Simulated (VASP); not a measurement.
# C4N (Pm-3m) in VASP: a series of runs, part 2 of 2

VASP 6.6.1. The steps go on from the part before.

### Step 3. Relaxation of cell and atoms, PBE+D3(BJ)

This run uses another cell than the first one, of 12.05 Å³/atom.

INCAR

```
PREC = Accurate
ENCUT = 600
EDIFF = 1E-7
ISMEAR = 0
SIGMA = 0.1
LREAL = False
LASPH = True
NELM = 120
ALGO = Normal
ISIF = 3
LWAVE = False
LCHARG = False
GGA = PE
IVDW = 12
IBRION = 2
NSW = 90
EDIFFG = -0.04
GGA_COMPAT = False
NELMIN = 4
```

KPOINTS

```
Automatic mesh
0
Gamma
  4 4 4
```

POSCAR

```
C4N
1.0
    3.9204054600      0.0000000000      0.0000000000
    0.0000000000      3.9204054600      0.0000000000
    0.0000000000      0.0000000000      3.9204054600
C N
4 1
Direct
    0.5000000000      0.0000000000      0.0000000000
    0.0000000000      0.5000000000      0.0000000000
    0.0000000000      0.0000000000      0.5000000000
    0.5000000000      0.5000000000      0.5000000000
    0.0000000000      0.0000000000      0.0000000000
```

Potentials or basis: VASP PAW PBE potentials, release 64 (C, N).

On the command line:

```bash
> cat potpaw_PBE.64/C/POTCAR potpaw_PBE.64/N/POTCAR > POTCAR
> mpirun -np 1 vasp_std > vasp.out
```

OUTCAR:

```text
PREC = Accurate
   ENCUT = 600
   EDIFF = 1E-7
   ISMEAR = 0
   LREAL = False
   LASPH = True
   NELM = 120
   ISIF = 3
   GGA = PE
   IVDW = 12
   IBRION = 2
   NSW = 90
   EDIFFG = -0.04
   NELMIN = 4
 IVDW          = 12

 ion  position               nearest neighbor table
   1  0.500  0.000  0.000-
   2  0.000  0.500  0.000-
   3  0.000  0.000  0.500-
   4  0.500  0.500  0.500-
   5  0.000  0.000  0.000-

  LATTYP: Found a simple cubic cell.
 ALAT       =     3.9204054600

  Lattice vectors:

 A1 = (   3.9204054600,   0.0000000000,   0.0000000000)
 A2 = (   0.0000000000,   3.9204054600,   0.0000000000)
 A3 = (   0.0000000000,   0.0000000000,   3.9204054600)

Analysis of symmetry for initial positions (statically):
=====================================================================
 Subroutine PRICEL returns:
 Original cell was already a primitive cell.

 Routine SETGRP: Setting up the symmetry group for a
 simple cubic supercell.

 Subroutine GETGRP returns: Found 48 space group operations
 (whereof 48 operations were pure point group operations)
 out of a pool of 48 trial point group operations.

The static configuration has the point symmetry O_h .

Analysis of symmetry for dynamics (positions and initial velocities):
[... 147 lines left out ...]
  ---------------------------------------------------
  ext. energy  EPLUGINS =         0.00000000
  ---------------------------------------------------
  free energy    TOTEN  =       -21.21681398 eV

  energy without entropy =      -21.20411300  energy(sigma->0) =      -21.21046349

 E-fermi :   2.0559     XC(G=0): -10.1850

 val. band max:        2.0397761399   @ k =   0.2500   0.0000   0.0000
 cond. band min:       2.1522728225   @ k =   0.5000   0.2500   0.2500
 fundamental gap:      0.1124966826
 Fermi energy:         2.0559481486

 k-point     1 :       0.0000    0.0000    0.0000
  band No.  band energies     occupation
      1     -14.8405      2.00000
      2      -7.3124      2.00000
      3      -5.5151      2.00000
      4      -5.5151      2.00000
      5      -4.5407      2.00000
      6      -4.5407      2.00000
      7      -4.5407      2.00000
      8      -2.9416      2.00000
      9       1.2407      2.00000
     10       1.2407      2.00000
     11       1.2407      2.00000
     12       3.0499      0.00000
     13       3.0499      0.00000
     14       3.0499      0.00000
[... 451 lines left out ...]
--------------------------------------- Ionic step        8  -------------------------------------------

 number of electron      20.9999999 magnetization

 Free energy of the ion-electron system (eV)
  ---------------------------------------------------
  ext. energy  EPLUGINS =         0.00000000
  ---------------------------------------------------
  free energy    TOTEN  =       -24.37872942 eV

  energy without entropy =      -24.35567659  energy(sigma->0) =      -24.36720300

 E-fermi :   7.3693     XC(G=0): -12.5720

 val. band max:        7.3604376357   @ k =   0.5000   0.2500   0.0000
 cond. band min:       7.6413143391   @ k =   0.5000   0.2500   0.2500
 fundamental gap:      0.2808767034
 Fermi energy:         7.3692902656

 k-point     1 :       0.0000    0.0000    0.0000
  band No.  band energies     occupation
      1     -14.7252      2.00000
      2      -3.5199      2.00000
      3      -3.5199      2.00000
      4      -3.5199      2.00000
      5      -3.3860      2.00000
      6       0.1021      2.00000
      7       0.1021      2.00000
      8       5.5208      2.00000
      9       5.5208      2.00000
     10       5.5208      2.00000
     11       6.4109      2.00000
     12       8.6737      0.00000
     13       8.6737      0.00000
     14       8.6737      0.00000
[... 187 lines left out ...]
  FREE ENERGIE OF THE ION-ELECTRON SYSTEM (eV)
  ---------------------------------------------------
  free  energy   TOTEN  =       -25.4582252653 eV

  energy  without entropy=      -25.4351724418  energy(sigma->0) =      -25.44669885

 reached required accuracy - stopping structural energy minimisation
```

OSZICAR:

```text
N       E                     dE             d eps       ncg     rms          rms(c)
DAV:   1     0.648532709970E+02    0.64853E+02   -0.10579E+04   280   0.149E+03
DAV:   2    -0.151141573116E+02   -0.79967E+02   -0.78378E+02   360   0.221E+02
DAV:   3    -0.210652238175E+02   -0.59511E+01   -0.58254E+01   396   0.544E+01
[... 88 lines left out ...]
DAV:   4    -0.243787366714E+02    0.59004E-04   -0.18695E-04   444   0.708E-02    0.168E-02
DAV:   5    -0.243787305771E+02    0.60943E-05   -0.49347E-05   426   0.571E-02    0.808E-03
DAV:   6    -0.243787291433E+02    0.14338E-05   -0.11027E-05   432   0.315E-02    0.323E-03
DAV:   7    -0.243787293559E+02   -0.21261E-06   -0.55597E-07   310   0.804E-03    0.122E-03
DAV:   8    -0.243787294162E+02   -0.60242E-07   -0.50946E-08   158   0.248E-03
   8 F= -.25458225E+02 E0= -.25446699E+02  d E =-.137656E-02
```

CONTCAR:

```text
C4N
   1.00000000000000
     3.3096415778522696    0.0000000000000000   -0.0000000000000000
     0.0000000000000000    3.3096415778522696    0.0000000000000000
     0.0000000000000000    0.0000000000000000    3.3096415778522696
  C               N
     4     1
Direct
     0.5000000000000000    0.0000000000000000    0.0000000000000000
     0.0000000000000000    0.5000000000000000    0.0000000000000000
     0.0000000000000000    0.0000000000000000    0.5000000000000000
     0.5000000000000000    0.5000000000000000    0.5000000000000000
     0.0000000000000000    0.0000000000000000    0.0000000000000000

  0.00000000E+00  0.00000000E+00  0.00000000E+00
  0.00000000E+00  0.00000000E+00  0.00000000E+00
  0.00000000E+00  0.00000000E+00  0.00000000E+00
  0.00000000E+00  0.00000000E+00  0.00000000E+00
  0.00000000E+00  0.00000000E+00  0.00000000E+00
```

Wall time 59 s (1 thread of Intel Xeon (Emerald Rapids), shared host); peak memory 0.18 GiB.

What came out:

| Item | Value |
| --- | --- |
| Free energy | -25.4582 eV |
| Relaxed volume | 7.25 Å³/atom |
| Relaxed cell | a = 3.310 Å, b = 3.310 Å, c = 3.310 Å, α = 90.00°, β = 90.00°, γ = 90.00° |
| Space group after relaxing (to 0.1 Å) | Pm-3m (No. 221) |
| Energy gained by relaxing | 666.4 meV/atom |
| Ionic steps | 8 |
| Pressure after relaxing | 0.0 GPa |
| Band gap on the k mesh | zero (an odd number of electrons rules out a gap without spin polarisation) |
| Dispersion energy per atom | -0.216 eV |

Step by step:
```tsv
step	energy change (eV)	largest force (eV/Å)	pressure (GPa)	volume (Å³)
1	0.0000	0.0000	-29.20	60.25
2	-2.8022	0.0000	-21.93	43.06
3	-3.1065	0.0000	31.42	33.64
4	-3.2598	0.0000	-9.40	38.42
5	-3.3314	0.0000	-0.90	36.40
6	-3.3305	0.0000	1.77	36.00
7	-3.3311	0.0000	-1.26	36.45
8	-3.3319	0.0000	0.00	36.25
```

Final structure:
```yaml
crystal:
  lattice:
    - [3.30964, 0.00000, 0.00000]
    - [0.00000, 3.30964, 0.00000]
    - [0.00000, 0.00000, 3.30964]
  atoms:
    - { symbol: C, position: [0.50000, 0.00000, 0.00000] }
    - { symbol: C, position: [0.00000, 0.50000, 0.00000] }
    - { symbol: C, position: [0.00000, 0.00000, 0.50000] }
    - { symbol: C, position: [0.50000, 0.50000, 0.50000] }
    - { symbol: N, position: [0.00000, 0.00000, 0.00000] }
```

Caveat: the k points lie up to 0.47 Å⁻¹ apart in the final cell, too coarse for converged energies and pressures of a metal; the volume moved by over 15 % at a fixed basis, so the end points are rough; an odd number of electrons without spin polarisation forces a metal; a magnetic or distorted state may lie lower.

### Step 4. Single point, PBE+D3(BJ)

This run uses another cell than the first one, of 7.43 Å³/atom.

INCAR

```
SYSTEM = C4N
PREC = Accurate
ENCUT = 600
EDIFF = 1E-6
ISMEAR = 0
SIGMA = 0.1
LREAL = .False.
LASPH = .True.
NELM = 120
ALGO = Normal
ISIF = 2
LWAVE = .False.
LCHARG = .False.
GGA = PE
IVDW = 12
NBANDS = 18
GGA_COMPAT = .False.
```

KPOINTS

```
regular mesh
0
Gamma
  6 6 6
  0 0 0
```

POSCAR: that of step 3 with these lines changed.

```diff
@@ -2,5 +2,5 @@
 1.0
-    3.9204054600      0.0000000000      0.0000000000
-    0.0000000000      3.9204054600      0.0000000000
-    0.0000000000      0.0000000000      3.9204054600
+    3.3369752425      0.0000000000      0.0000000000
+    0.0000000000      3.3369752425      0.0000000000
+    0.0000000000      0.0000000000      3.3369752425
 C N
```

On the command line:

```bash
> cat potpaw_PBE.64/C/POTCAR potpaw_PBE.64/N/POTCAR > POTCAR
> mpirun -np 1 vasp_std > vasp.out
```

Run time: 26 s. Hardware: 1 thread of Intel Xeon 8481C, shared host; peak memory 0.17 GiB.

Results (log left out):

| Property | Result |
| --- | --- |
| Free energy | -24.9869 eV |
| Pressure | -0.3 GPa |
| Band gap on the k mesh | zero (an odd number of electrons rules out a gap without spin polarisation) |
| Dispersion energy per atom | -0.212 eV |

Levels at points of the mesh, in eV from the Fermi level:
```csv
k point,band 7,band 8,band 9,band 10,band 11,band 12,band 13,band 14
"(0.00, 0.00, 0.00)",-7.13,-1.64,-1.64,-1.64,-1.01,1.40,1.40,1.40
"(0.50, 0.00, 0.00)",-6.59,-2.88,-2.88,-0.48,1.25,1.25,1.94,1.98
"(0.50, 0.50, 0.00)",-2.36,-2.36,-1.38,-0.82,-0.82,0.09,2.22,2.22
"(0.50, 0.50, 0.50)",-7.08,-7.08,2.48,2.48,2.85,2.85,2.85,4.52
```

Caveat: an odd number of electrons without spin polarisation forces a metal; a magnetic or distorted state may lie lower.

### Step 5. Overview

```tsv
task	cell	k mesh	gap on the mesh (eV)	pressure (GPa)
relaxation of cell and atoms	relaxed from a = 3.310 Å, 5 atoms	6 × 6 × 6	none	-0.7
relaxation of cell and atoms	relaxed from a = 3.920 Å, 5 atoms	4 × 4 × 4	none	0.0
single point	a = 3.337 Å, 5 atoms	6 × 6 × 6	none	-0.3
```

Alike in all rows: level PBE+D3(BJ); potentials or basis VASP PAW PBE potentials, release 64 (C, N); no spin polarisation; cutoff (eV) 600; smearing gaussian 0.1 eV.

Caveats: some runs use coarse meshes; an odd number of electrons without spin polarisation forces a metal; a magnetic or distorted state may lie lower; the volume moved by over 15 % at a fixed basis, so the end points are rough (at least some runs).

Total energies depend on the potentials used, so only differences within one code and one set of settings carry meaning.

The gap in the log of VASP goes by the Fermi energy; the results here count the filled bands.